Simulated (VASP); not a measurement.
# ZnF2 (P4_2/mnm) in VASP: dielectric tensor with r2SCAN

Aim: the dielectric tensor of ZnF2 with r2SCAN.

Program: VASP 6.6.1. These are calculated values, not measurements. Logs are shortened: lines on timing, memory, paths and dates and some standing lists are left out, and cuts for length are marked.

**1. The cell of the first run**

The structure is tetragonal, space group P4_2/mnm (No. 136). Conventional cell: a = 4.703 Å, b = 4.703 Å, c = 3.127 Å, α = 90.00°, β = 90.00°, γ = 90.00°. Within 2.7 Å of Zn (site symmetry mmm) lie 6 F at 2.02 to 2.04 Å. Within 2.7 Å of F (site symmetry m2m) lie 3 Zn at 2.02 to 2.04 Å and 1 F at 2.62 Å.

**2. Dielectric tensor, r2SCAN**

The input, INCAR:

```
ALGO     = Normal         # electronic algorithm
EDIFF    = 1E-8           # SCF threshold, eV
ENCUT    = 580            # plane-wave cutoff, eV
GGA_COMPAT= False        
ISIF     = 2              # what is computed and relaxed
ISMEAR   = 0              # smearing method
KPAR     = 4            
LASPH    = True           # aspherical terms in the spheres
LCALCEPS = True         
LCHARG   = False          # write CHGCAR
LMIXTAU  = True         
LREAL    = False          # projectors in reciprocal space
LWAVE    = False          # write WAVECAR
METAGGA  = R2SCAN         # meta-GGA
NELM     = 120            # most SCF steps
PREC     = Accurate       # precision mode
SIGMA    = 0.01           # smearing width, eV
```

The input, KPOINTS:

```
k-points
0
Gamma
  4 4 6
```

The input, POSCAR:

```
ZnF2
1.0
    4.7033667425      0.0000000000      0.0000000000
    0.0000000000      4.7033667425      0.0000000000
    0.0000000000      0.0000000000      3.1267876133
Zn F
2 4
Direct
    0.0000000000      0.0000000000      0.0000000000
    0.5000000000      0.5000000000      0.5000000000
    0.3031909069      0.3031909069      0.0000000000
    0.1968090931      0.8031909069      0.5000000000
    0.8031909069      0.1968090931      0.5000000000
    0.6968090931      0.6968090931      0.0000000000
```

Potentials or basis: VASP PAW PBE potentials, release 64 (Zn, F).

Started as:

```console
$ cat potpaw_PBE.64/Zn/POTCAR potpaw_PBE.64/F/POTCAR > POTCAR
$ mpirun -np 4 vasp_std > vasp.out
```

OUTCAR:

```text
EDIFF = 1E-8
   ENCUT = 580
   ISIF = 2
   ISMEAR = 0
   LASPH = True
   LREAL = False
   METAGGA = R2SCAN
   NELM = 120
   PREC = Accurate

 ion  position               nearest neighbor table
   1  0.000  0.000  0.000-   3 2.02   6 2.02   5 2.04   4 2.04   4 2.04   5 2.04
   2  0.500  0.500  0.500-   4 2.02   5 2.02   3 2.04   6 2.04   3 2.04   6 2.04
   3  0.303  0.303  0.000-   1 2.02   2 2.04   2 2.04
   4  0.197  0.803  0.500-   2 2.02   1 2.04   1 2.04
   5  0.803  0.197  0.500-   2 2.02   1 2.04   1 2.04
   6  0.697  0.697  0.000-   1 2.02   2 2.04   2 2.04

  LATTYP: Found a simple tetragonal cell.
 ALAT       =     4.7033667425
 C/A-ratio  =     0.6647977469

  Lattice vectors:

 A1 = (   4.7033667425,   0.0000000000,   0.0000000000)
 A2 = (   0.0000000000,   4.7033667425,   0.0000000000)
 A3 = (   0.0000000000,   0.0000000000,   3.1267876133)

Analysis of symmetry for initial positions (statically):
=====================================================================
 Subroutine PRICEL returns:
 Original cell was already a primitive cell.

 Routine SETGRP: Setting up the symmetry group for a
 simple tetragonal supercell.

 Subroutine GETGRP returns: Found 16 space group operations
 (whereof  8 operations were pure point group operations)
 out of a pool of 16 trial point group operations.

The static configuration has the point symmetry D_2h.
 The point group associated with its full space group is D_4h.

Analysis of symmetry for dynamics (positions and initial velocities):
=====================================================================
 Subroutine PRICEL returns:
 Original cell was already a primitive cell.

 Routine SETGRP: Setting up the symmetry group for a
 simple tetragonal supercell.

 Subroutine GETGRP returns: Found 16 space group operations
 (whereof  8 operations were pure point group operations)
 out of a pool of 16 trial point group operations.

The dynamic configuration has the point symmetry D_2h.
 The point group associated with its full space group is D_4h.

 Subroutine INISYM returns: Found 16 space group operations
 (whereof  8 operations are pure point group operations),
 and found     1 'primitive' translations

----------------------------------------------------------------------------------------

                                     Primitive cell

  volume of cell :      69.1697

  direct lattice vectors                    reciprocal lattice vectors
     4.703366743  0.000000000  0.000000000     0.212613656  0.000000000  0.000000000
     0.000000000  4.703366743  0.000000000     0.000000000  0.212613656  0.000000000
     0.000000000  0.000000000  3.126787613     0.000000000  0.000000000  0.319817053

  length of vectors
     4.703366743  4.703366743  3.126787613     0.212613656  0.212613656  0.319817053

  position of ions in fractional coordinates (direct lattice)
     0.000000000  0.000000000  0.000000000
     0.500000000  0.500000000  0.500000000
     0.303190907  0.303190907  0.000000000
     0.196809093  0.803190907  0.500000000
     0.803190907  0.196809093  0.500000000
     0.696809093  0.696809093  0.000000000

  ion indices of the primitive-cell ions
   primitive index   ion index
                 1           1
                 2           2
                 3           3
                 4           4
                 5           5
                 6           6

----------------------------------------------------------------------------------------

 KPOINTS: k-points

Automatic generation of k-mesh.
 Grid dimensions read from file:
 generate k-points for:    4    4    6

 Generating k-lattice:

[... 56 lines left out ...]
   LSORBIT =      F    spin-orbit coupling
   LASPH  =      T    aspherical Exc in radial PAW
   ENCUT  =  580.0 eV  42.63 Ry    6.53 a.u.   9.24  9.24  6.14*2*pi/ulx,y,z
   NELM   =    120;   NELMIN=  2; NELMDL= -5     # of ELM steps
   EDIFF  = 0.1E-07   stopping-criterion for ELM
   LREAL  =      F    real-space projection
   EDIFFG = 0.1E-06   stopping-criterion for IOM
   NSW    =      0    number of steps for IOM
   IBRION =     -1    ionic relax: 0-MD 1-quasi-New 2-CG
   NFREE  =      0    steps in history (QN), initial steepest desc. (CG)
   ISIF   =      2    stress and relaxation
   ISYM   =      2    0-nonsym 1-usesym 2-fastsym
   POTIM  = 0.5000    time-step for ionic-motion
   TEBEG  =    0.0;   TEEND  =   0.0 temperature during run
   PSTRESS=    0.0 pullay stress
   NELECT =      52.0000    total number of electrons
   NUPDOWN=      -1.0000    fix difference up-down
   EMIN   =  10.00;   EMAX   =-10.00  energy-range for DOS
   EFERMI =   0.00;   METHOD = LEGACY
   ISMEAR =     0;   SIGMA  =   0.01  broadening in eV -4-tet -1-fermi 0-gaus
   EFERMI_NEDOS =   21; number of points for ismear=-14 and -15
   IALGO  =     38    algorithm
   IMIX   =      4    mixing-type and parameters
     AMIX     =   0.40;   BMIX     =  1.00
     AMIX_MAG =   1.60;   BMIX_MAG =  1.00
  volume/ion in A,a.u.               =      11.53        77.80
  Fermi-wavevector in a.u.,A,eV,Ry     =   1.488575  2.812998 30.148526  2.215854
  Thomas-Fermi vector in A             =   2.601592
   LORBIT       =      0    0 simple, 1 ext, 2 COOP (PROOUT), +10 PAW based schemes
   METAGGA = R2SCAN    functional components
   LHFCALC =     F    Hartree Fock is set to
   AEXX    =    0.0000 exact exchange contribution
   IVDW    =     0    specifies the selected vdW correction
   LEPSILON=     F    determine dielectric tensor
   LRPA    =     F    only Hartree local field effects (RPA)
   LRPA       =     F
 non-spin polarized calculation
 Gauss-broadening in eV      SIGMA  =   0.01
  energy-cutoff  :      580.00
  volume of cell :       69.17
 maximum number of plane-waves:      2224
 NGX is ok and might be reduce to    40

 Total electronic dipole moment: p[elc]=(     4.70846    -4.70337     3.12679 ) |e| Angst

 Total electronic dipole moment: p[elc]=(     4.70337     4.70846     3.12679 ) |e| Angst

 number of electron      52.0000011 magnetization

 Free energy of the ion-electron system (eV)
  ---------------------------------------------------
  ext. energy  EPLUGINS =         0.00000000
  ---------------------------------------------------
  free energy    TOTEN  =       -45.64151801 eV

  energy without entropy =      -45.64151801  energy(sigma->0) =      -45.64151801

 E-fermi :  -1.5327     XC(G=0): -10.9701

 val. band max:       -1.6078695493   @ k =   0.0000   0.0000   0.0000
 cond. band min:   10000.0000000000   @ k =   0.0000   0.0000   0.0000
 fundamental gap:  10001.6078695493
 Fermi energy:        -1.5326594540

 k-point     1 :       0.0000    0.0000    0.0000
  band No.  band energies     occupation
      1     -24.7494      2.00000
      2     -24.0073      2.00000
      3     -24.0073      2.00000
      4     -23.9688      2.00000
      5      -7.9081      2.00000
      6      -7.0717      2.00000
[... 805 lines left out ...]
     30   10000.0000      0.00000
     31   10000.0000      0.00000

------------------------ aborting loop because EDIFF is reached ----------------------------------------

            Ionic dipole moment: p[ion]=(   -28.22020   -28.22020   -40.64824 ) |e| Angst

 Total electronic dipole moment: p[elc]=(    -4.70337     4.70337    -3.12134 ) |e| Angst

 MACROSCOPIC STATIC DIELECTRIC TENSOR (including local field effects)
 ------------------------------------------------------
           2.333535     0.000000     0.000000
           0.000000     2.333535     0.000000
           0.000000     0.000000     2.425729
 ------------------------------------------------------

 PIEZOELECTRIC TENSOR (including local field effects) (e Angst)
          XX          YY          ZZ          XY          YZ          ZX
  --------------------------------------------------------------------------------
  x     0.00000     0.00000     0.00000     0.00000     0.00000     0.00000
  y     0.00000     0.00000     0.00000     0.00000     0.00000     0.00000
  z     0.00000     0.00000     0.00000     0.00000     0.00000     0.00000

 PIEZOELECTRIC TENSOR (including local field effects) (C/m^2)
          XX          YY          ZZ          XY          YZ          ZX
  --------------------------------------------------------------------------------
  x     0.00000     0.00000     0.00000     0.00000     0.00000     0.00000
  y     0.00000     0.00000     0.00000     0.00000     0.00000     0.00000
  z     0.00000     0.00000     0.00000     0.00000     0.00000     0.00000

 BORN EFFECTIVE CHARGES (including local field effects) (in |e|, cummulative output)
 ---------------------------------------------------------------------------------
 ion    1
    1     2.18927     0.13586     0.00000
    2     0.13586     2.18927     0.00000
    3     0.00000     0.00000     2.35901
 ion    2
    1     2.18927    -0.13586     0.00000
    2    -0.13586     2.18927     0.00000
    3     0.00000     0.00000     2.35901
 ion    3
    1    -1.09463    -0.37929     0.00000
    2    -0.37929    -1.09463     0.00000
    3     0.00000     0.00000    -1.17950
 ion    4
    1    -1.09463     0.37929     0.00000
    2     0.37929    -1.09463     0.00000
    3     0.00000     0.00000    -1.17950
 ion    5
    1    -1.09463     0.37929     0.00000
    2     0.37929    -1.09463     0.00000
    3     0.00000     0.00000    -1.17950
 ion    6
    1    -1.09463    -0.37929     0.00000
    2    -0.37929    -1.09463     0.00000
    3     0.00000     0.00000    -1.17950

  FORCE on cell =-STRESS in cart. coord.  units (eV):
  Direction    XX          YY          ZZ          XY          YZ          ZX
  --------------------------------------------------------------------------------------
  -------------------------------------------------------------------------------------
  Total        0.1907696      0.1907696      0.2971844      0.0000000      0.0000000      0.0000000
  in kB        4.4187938      4.4187938      6.8836783      0.0000000      0.0000000      0.0000000
  external PRESSURE =       5.2404220 kB  Pullay stress =       0.0000000 kB

 VOLUME and BASIS-vectors are now :
 -----------------------------------------------------------------------------
  energy-cutoff  :      580.00
  volume of cell :       69.17
      direct lattice vectors                 reciprocal lattice vectors
     4.703366743  0.000000000  0.000000000     0.212613656  0.000000000  0.000000000
     0.000000000  4.703366743  0.000000000     0.000000000  0.212613656  0.000000000
     0.000000000  0.000000000  3.126787613     0.000000000  0.000000000  0.319817053

 POSITION                                       TOTAL-FORCE (eV/Angst)
 -----------------------------------------------------------------------------------
      0.00000      0.00000      0.00000        -0.000000      0.000000      0.000000
      2.35168      2.35168      1.56339        -0.000000      0.000000      0.000000
      1.42602      1.42602      0.00000        -0.010100     -0.010100     -0.000000
      0.92567      3.77770      1.56339         0.010100     -0.010100      0.000000
      3.77770      0.92567      1.56339        -0.010100      0.010100      0.000000
      3.27735      3.27735      0.00000         0.010100      0.010100      0.000000
 -----------------------------------------------------------------------------------
    total drift:                                0.000000      0.000000     -0.000000

  FREE ENERGIE OF THE ION-ELECTRON SYSTEM (eV)
  ---------------------------------------------------
  free  energy   TOTEN  =       -45.6415180138 eV

  energy  without entropy=      -45.6415180138  energy(sigma->0) =      -45.64151801
```

It took 19 min on 4 MPI ranks of Intel Xeon Platinum 8259CL at 2.50GHz (Skylake/Cascade Lake), shared host; peak memory 0.5 GiB.

Results:

```yaml
Band_gap_on_the_k_mesh: 4.22 eV
Electronic_dielectric_tensor_diagonal: 2.33, 2.33, 2.43
Born_charges_mean_of_the_diagonal: Zn +2.25; F -1.12 e
```

Electronic dielectric tensor:
```
2.33 0.00 0.00
0.00 2.33 0.00
0.00 0.00 2.43
```

Born effective charge tensors (e):
atom 1, Zn
```
2.19 0.14 0.00
0.14 2.19 0.00
0.00 0.00 2.36
```
atom 2, Zn
```
 2.19 -0.14  0.00
-0.14  2.19  0.00
 0.00  0.00  2.36
```
atom 3, F
```
-1.09 -0.38  0.00
-0.38 -1.09  0.00
 0.00  0.00 -1.18
```
atom 4, F
```
-1.09  0.38  0.00
 0.38 -1.09  0.00
 0.00  0.00 -1.18
```
atom 5, F
```
-1.09  0.38  0.00
 0.38 -1.09  0.00
 0.00  0.00 -1.18
```
atom 6, F
```
-1.09 -0.38  0.00
-0.38 -1.09  0.00
 0.00  0.00 -1.18
```

Dipole moments of the cell (e·Å, modulo the quantum): ionic -28.220, -28.220, -40.648; electronic -4.703, 4.703, -3.121

Caveat: the structure was generated, so it needn't be the stable form of ZnF2; the PAW data sets were made with another functional, which shifts forces and pressure a little.

The gap in the log of VASP goes by the Fermi energy; the results here count the filled bands.